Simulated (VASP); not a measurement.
# Ge3W2 (P4/mmm) in VASP: single point with PBE

Aim: the single point of Ge3W2 with PBE.

All numbers are computed with VASP 6.6.1; they aren't measurements. Logs are shortened: lines on timing, memory, paths and dates and some standing lists are left out, and cuts for length are marked.

## Step 1: The cell of the first run

It takes space group P4/mmm (No. 123, tetragonal). The conventional cell has a = 5.189 Å, b = 5.189 Å, c = 4.775 Å, α = 90.00°, β = 90.00°, γ = 90.00°. Within 3.7 Å of Ge (site symmetry mmm) lie 6 Ge at 2.59 to 3.67 Å and 6 W at 2.59 to 3.53 Å. Ge (site symmetry 4/mmm) has 4 Ge at 2.59 Å within 3.4 Å. W (site symmetry 4/mmm) has 2 W at 2.39 Å within 3.2 Å. Within 3.2 Å of W (site symmetry 4/mmm) lie 2 W at 2.39 Å and 4 Ge at 2.59 Å.

The cell was generated, and may not be a known phase.

## Step 2: Single point, PBE

File INCAR:

```
PREC     = Accurate       # precision mode
ENCUT    = 520            # plane-wave cutoff, eV
EDIFF    = 1E-6           # SCF threshold, eV
ISMEAR   = 0              # smearing method
SIGMA    = 0.1            # smearing width, eV
LREAL    = F              # projectors in reciprocal space
LASPH    = T              # aspherical terms in the spheres
NELM     = 60             # most SCF steps
ALGO     = Normal         # electronic algorithm
ISIF     = 2              # what is computed and relaxed
LWAVE    = F              # write WAVECAR
LCHARG   = F              # write CHGCAR
GGA      = PE             # functional
NBANDS   = 43             # bands
```

File KPOINTS:

```
regular mesh
0
Gamma
  8 8 8
```

File POSCAR:

```
Ge3W2
1.0
    5.1893745587      0.0000000000      0.0000000000
    0.0000000000      5.1893745587      0.0000000000
    0.0000000000      0.0000000000      4.7749004257
Ge W
3 2
Direct
    0.0000000000      0.5000000000      0.0000000000
    0.5000000000      0.0000000000      0.0000000000
    0.0000000000      0.0000000000      0.0000000000
    0.5000000000      0.5000000000      0.5000000000
    0.5000000000      0.5000000000      0.0000000000
```

Potentials or basis: VASP PAW PBE potentials, release 64 (Ge_d, W_sv).

Started as:

```bash
cat potpaw_PBE.64/Ge_d/POTCAR potpaw_PBE.64/W_sv/POTCAR > POTCAR
mpirun -np 1 vasp_std > vasp.out
```

OUTCAR:

```text
PREC = Accurate
   ENCUT = 520
   EDIFF = 1E-6
   ISMEAR = 0
   LREAL = F
   LASPH = T
   NELM = 60
   ISIF = 2
   GGA = PE

 ion  position               nearest neighbor table
   1  0.000  0.500  0.000-   3 2.59   5 2.59   3 2.59   5 2.59
   2  0.500  0.000  0.000-   3 2.59   5 2.59   5 2.59   3 2.59
   3  0.000  0.000  0.000-   1 2.59   2 2.59   1 2.59   2 2.59
   4  0.500  0.500  0.500-   5 2.39   5 2.39
   5  0.500  0.500  0.000-   4 2.39   4 2.39   1 2.59   2 2.59   2 2.59   1 2.59

  LATTYP: Found a simple tetragonal cell.
 ALAT       =     5.1893745587
 C/A-ratio  =     0.9201302337

  Lattice vectors:

 A1 = (   5.1893745587,   0.0000000000,   0.0000000000)
 A2 = (   0.0000000000,   5.1893745587,   0.0000000000)
 A3 = (   0.0000000000,   0.0000000000,   4.7749004257)

Analysis of symmetry for initial positions (statically):
=====================================================================
 Subroutine PRICEL returns:
 Original cell was already a primitive cell.

 Routine SETGRP: Setting up the symmetry group for a
 simple tetragonal supercell.

 Subroutine GETGRP returns: Found 16 space group operations
 (whereof 16 operations were pure point group operations)
 out of a pool of 16 trial point group operations.

The static configuration has the point symmetry D_4h.

Analysis of symmetry for dynamics (positions and initial velocities):
=====================================================================
 Subroutine PRICEL returns:
 Original cell was already a primitive cell.

 Routine SETGRP: Setting up the symmetry group for a
 simple tetragonal supercell.

 Subroutine GETGRP returns: Found 16 space group operations
 (whereof 16 operations were pure point group operations)
 out of a pool of 16 trial point group operations.

The dynamic configuration has the point symmetry D_4h.

 Subroutine INISYM returns: Found 16 space group operations
 (whereof 16 operations are pure point group operations),
 and found     1 'primitive' translations

----------------------------------------------------------------------------------------

                                     Primitive cell

  volume of cell :     128.5862

  direct lattice vectors                    reciprocal lattice vectors
     5.189374559  0.000000000  0.000000000     0.192701450  0.000000000  0.000000000
     0.000000000  5.189374559  0.000000000     0.000000000  0.192701450  0.000000000
     0.000000000  0.000000000  4.774900426     0.000000000  0.000000000  0.209428451

  length of vectors
     5.189374559  5.189374559  4.774900426     0.192701450  0.192701450  0.209428451

  position of ions in fractional coordinates (direct lattice)
     0.000000000  0.500000000  0.000000000
     0.500000000  0.000000000  0.000000000
     0.000000000  0.000000000  0.000000000
     0.500000000  0.500000000  0.500000000
     0.500000000  0.500000000  0.000000000

  ion indices of the primitive-cell ions
   primitive index   ion index
                 1           1
                 2           2
                 3           3
                 4           4
                 5           5

----------------------------------------------------------------------------------------

 KPOINTS: regular mesh

Automatic generation of k-mesh.
 Grid dimensions read from file:
 generate k-points for:    8    8    8

 Generating k-lattice:

  Cartesian coordinates                     Fractional coordinates (reciprocal lattice)
     0.024087681  0.000000000  0.000000000     0.125000000  0.000000000  0.000000000
     0.000000000  0.024087681  0.000000000     0.000000000  0.125000000  0.000000000
     0.000000000  0.000000000  0.026178556     0.000000000  0.000000000  0.125000000

  Length of vectors
     0.024087681  0.024087681  0.026178556

  Shift w.r.t. Gamma in fractional coordinates (k-lattice)
     0.000000000  0.000000000  0.000000000

 Subroutine IBZKPT returns following result:
 ===========================================

 Found     75 irreducible k-points:

 Following reciprocal coordinates:
            Coordinates               Weight
  0.000000  0.000000  0.000000      1.000000
  0.125000  0.000000  0.000000      4.000000
  0.250000  0.000000  0.000000      4.000000
  0.375000  0.000000  0.000000      4.000000
  0.500000  0.000000  0.000000      2.000000
  0.125000  0.125000  0.000000      4.000000
[... 16 lines left out ...]
  0.375000  0.125000  0.125000     16.000000
  0.500000  0.125000  0.125000      8.000000
 [... further k-points ...]
   k-points           NKPTS =     75   k-points in BZ     NKDIM =     75   number of bands    NBANDS=     43
   number of dos      NEDOS =    301   number of ions     NIONS =      5
   total plane-waves  NPLWV =  57600
   dimension x,y,z NGX =    40 NGY =   40 NGZ =   36
   dimension x,y,z NGXF=    80 NGYF=   80 NGZF=   72
   ions per type =               3   2
   NGX,Y,Z   is equivalent  to a cutoff of  12.81, 12.81, 12.53 a.u.
   NGXF,Y,Z  is equivalent  to a cutoff of  25.63, 25.63, 25.07 a.u.
 SYSTEM =  unknown system
   PREC   = accura    normal or accurate (medium, high low for compatibility)
   ISTART =      0    job   : 0-new  1-cont  2-samecut
   ICHARG =      2    charge: 1-file 2-atom 10-const
   ISPIN  =      1    spin polarized calculation?
   LNONCOLLINEAR =      F non collinear calculations
   LSORBIT =      F    spin-orbit coupling
   LASPH  =      T    aspherical Exc in radial PAW
   ENCUT  =  520.0 eV  38.22 Ry    6.18 a.u.   9.65  9.65  8.88*2*pi/ulx,y,z
   NELM   =     60;   NELMIN=  2; NELMDL= -5     # of ELM steps
   EDIFF  = 0.1E-05   stopping-criterion for ELM
   LREAL  =      F    real-space projection
   EDIFFG = 0.1E-04   stopping-criterion for IOM
   NSW    =      0    number of steps for IOM
   IBRION =     -1    ionic relax: 0-MD 1-quasi-New 2-CG
   NFREE  =      0    steps in history (QN), initial steepest desc. (CG)
   ISIF   =      2    stress and relaxation
   ISYM   =      2    0-nonsym 1-usesym 2-fastsym
   POTIM  = 0.5000    time-step for ionic-motion
   TEBEG  =    0.0;   TEEND  =   0.0 temperature during run
   PSTRESS=    0.0 pullay stress
   NELECT =      70.0000    total number of electrons
   NUPDOWN=      -1.0000    fix difference up-down
   EMIN   =  10.00;   EMAX   =-10.00  energy-range for DOS
   EFERMI =   0.00;   METHOD = LEGACY
   ISMEAR =     0;   SIGMA  =   0.10  broadening in eV -4-tet -1-fermi 0-gaus
   EFERMI_NEDOS =   21; number of points for ismear=-14 and -15
   IALGO  =     38    algorithm
   IMIX   =      4    mixing-type and parameters
     AMIX     =   0.40;   BMIX     =  1.00
     AMIX_MAG =   1.60;   BMIX_MAG =  1.00
  volume/ion in A,a.u.               =      25.72       173.55
  Fermi-wavevector in a.u.,A,eV,Ry     =   1.336727  2.526048 24.311422  1.786839
  Thomas-Fermi vector in A             =   2.465331
   LORBIT       =      0    0 simple, 1 ext, 2 COOP (PROOUT), +10 PAW based schemes
   GGA     = PE    functional components
   LHFCALC =     F    Hartree Fock is set to
   AEXX    =    0.0000 exact exchange contribution
   IVDW    =     0    specifies the selected vdW correction
   LEPSILON=     F    determine dielectric tensor
   LRPA    =     F    only Hartree local field effects (RPA)
 non-spin polarized calculation
 Gauss-broadening in eV      SIGMA  =   0.10
  energy-cutoff  :      520.00
  volume of cell :      128.59
 maximum number of plane-waves:      3498
 NGX is ok and might be reduce to    40

 number of electron      70.0000057 magnetization

 Free energy of the ion-electron system (eV)
  ---------------------------------------------------
  ext. energy  EPLUGINS =         0.00000000
  ---------------------------------------------------
  free energy    TOTEN  =       -31.33676259 eV

  energy without entropy =      -31.29296304  energy(sigma->0) =      -31.31486282

 E-fermi :   4.3933     XC(G=0):  -9.8558

 val. band max:        4.3927505991   @ k =   0.5000   0.0000   0.3750
 cond. band min:       4.3950222481   @ k =   0.5000   0.3750   0.1250
 fundamental gap:      0.0022716490
 Fermi energy:         4.3932546109

 k-point     1 :       0.0000    0.0000    0.0000
  band No.  band energies     occupation
      1     -69.9076      2.00000
      2     -69.3750      2.00000
      3     -35.2727      2.00000
      4     -34.1340      2.00000
      5     -34.1340      2.00000
      6     -33.6606      2.00000
[... 35 lines left out ...]
     42       7.8658      0.00000
     43       8.9270      0.00000

 k-point     2 :       0.1250    0.0000    0.0000
  band No.  band energies     occupation
      1     -69.9076      2.00000
      2     -69.3750      2.00000
      3     -35.2727      2.00000
      4     -34.1342      2.00000
      5     -34.1340      2.00000
      6     -33.6611      2.00000
[... 35 lines left out ...]
     42       8.5359      0.00000
     43       8.9286      0.00000

 k-point     3 :       0.2500    0.0000    0.0000
  band No.  band energies     occupation
      1     -69.9075      2.00000
      2     -69.3750      2.00000
      3     -35.2727      2.00000
      4     -34.1346      2.00000
      5     -34.1340      2.00000
      6     -33.6625      2.00000
[... 35 lines left out ...]
     42       8.2537      0.00000
     43       8.9292      0.00000

 k-point     4 :       0.3750    0.0000    0.0000
  band No.  band energies     occupation
      1     -69.9075      2.00000
      2     -69.3749      2.00000
      3     -35.2727      2.00000
      4     -34.1350      2.00000
      5     -34.1340      2.00000
      6     -33.6640      2.00000
[... 863 lines left out ...]
     42       7.9697      0.00000
     43       8.6007      0.00000

 k-point    23 :       0.3750    0.1250    0.1250
  band No.  band energies     occupation
      1     -69.9019      2.00000
      2     -69.3809      2.00000
      3     -35.1821      2.00000
      4     -34.1259      2.00000
      5     -34.1252      2.00000
      6     -33.6738      2.00000
[... 35 lines left out ...]
     42       7.8898      0.00000
     43       8.5450      0.00000

 k-point    24 :       0.5000    0.1250    0.1250
  band No.  band energies     occupation
      1     -69.9019      2.00000
      2     -69.3809      2.00000
      3     -35.1821      2.00000
      4     -34.1261      2.00000
      5     -34.1252      2.00000
      6     -33.6744      2.00000
[... 35 lines left out ...]
     42       8.1134      0.00000
     43       8.2092      0.00000

 [... further k-points ...]

------------------------ aborting loop because EDIFF is reached ----------------------------------------

  FORCE on cell =-STRESS in cart. coord.  units (eV):
  Direction    XX          YY          ZZ          XY          YZ          ZX
  --------------------------------------------------------------------------------------
  -------------------------------------------------------------------------------------
  Total        0.0148807      0.0148807      0.6361186      0.0000000     -0.0000000     -0.0000000
  in kB        0.1854129      0.1854129      7.9260045      0.0000000     -0.0000000     -0.0000000
  external PRESSURE =       2.7656101 kB  Pullay stress =       0.0000000 kB

 VOLUME and BASIS-vectors are now :
 -----------------------------------------------------------------------------
  energy-cutoff  :      520.00
  volume of cell :      128.59
      direct lattice vectors                 reciprocal lattice vectors
     5.189374559  0.000000000  0.000000000     0.192701450  0.000000000  0.000000000
     0.000000000  5.189374559  0.000000000     0.000000000  0.192701450  0.000000000
     0.000000000  0.000000000  4.774900426     0.000000000  0.000000000  0.209428451

 POSITION                                       TOTAL-FORCE (eV/Angst)
 -----------------------------------------------------------------------------------
      0.00000      2.59469      0.00000         0.000000      0.000000      0.000000
      2.59469      0.00000      0.00000         0.000000      0.000000      0.000000
      0.00000      0.00000      0.00000         0.000000      0.000000      0.000000
      2.59469      2.59469      2.38745         0.000000      0.000000      0.000000
      2.59469      2.59469      0.00000         0.000000      0.000000      0.000000
 -----------------------------------------------------------------------------------
    total drift:                               -0.000000      0.000000     -0.000000

  FREE ENERGIE OF THE ION-ELECTRON SYSTEM (eV)
  ---------------------------------------------------
  free  energy   TOTEN  =       -31.3367625881 eV

  energy  without entropy=      -31.2929630448  energy(sigma->0) =      -31.31486282
```

It took 3.5 min on 1 thread of AMD EPYC 9R45 (Zen 5), shared host; peak memory 0.42 GiB.

What came out:

| Property | Result |
| --- | --- |
| Free energy | -31.3368 eV |
| Pressure | 0.3 GPa |
| Band gap on the k mesh | zero (bands 35 and 36 overlap by 1.03 eV) |

Stress tensor (GPa, compression positive):
```
0.02 0.00 0.00
0.00 0.02 0.00
0.00 0.00 0.79
```

Caveat: spin-orbit coupling is left out, which moves the levels of the heavy elements.
